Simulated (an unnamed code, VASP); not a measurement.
Mg3ZnTe4: VASP beside the unnamed code

```
CELL_PARAMETERS angstrom
6.42900 0.00000 0.00000
0.00000 6.42900 0.00000
0.00000 0.00000 6.42900
ATOMIC_POSITIONS crystal
Mg 0.50000 0.00000 0.00000
Mg 0.00000 0.00000 0.50000
Mg 0.00000 0.50000 0.00000
Zn 0.50000 0.50000 0.50000
Te 0.25727 0.74273 0.25727
Te 0.25727 0.25727 0.74273
Te 0.74273 0.74273 0.74273
Te 0.74273 0.25727 0.25727
```

Alike in both runs: functional PBE; k mesh 4 × 4 × 4; occupations gaussian, width 0.02 eV; no spin polarisation.

The unnamed code relaxed the structure, and its values are those at the end. VASP's run is a single point on that final structure, the one shown.

|  | VASP | unnamed code |
| --- | --- | --- |
| version | VASP 6.6.1 | unnamed code |
| potentials or method | VASP PAW PBE potentials, release 64 (Mg, Zn, Te), cutoff 520 eV | scalar-relativistic, plane waves, PAW |
| valence electrons in the cell | 42 | 106 |

VASP gave:

* gap on the k mesh at the Fermi level (eV): 1.80
* least direct gap on the mesh (eV): 1.80
* pressure (GPa): 0.0

Problem. Which values does the unnamed code return?

Solution. gap on the k mesh at the Fermi level (eV): 1.81; least direct gap on the mesh (eV): 1.81; pressure (GPa): 0.0.

VASP's potentials hold 42 valence electrons a cell and the unnamed code's 106, so a difference there can come from the potentials and not from the codes.

Neither program's run includes spin-orbit coupling.

Time and hardware:

|  | VASP | unnamed code |
| --- | --- | --- |
| wall time | not given | 59 s |
| run on | 1 core | 1 thread |
| processor | Intel Xeon Platinum 8559C (Emerald Rapids) | Arm Neoverse V2 |
| launch command | `mpirun -np 1 vasp_std > vasp.out` | `dft run input.yaml --threads 1 --pin off --max-ram 2560MiB --backend cpu --events-out ev --progress --plain --runs-dir out` |

Each run was timed once on a host shared with other jobs, which can slow it. The unnamed code's time covers its whole relaxation, of 4 steps. The unnamed code was a development build. These times show the scale of the cost.
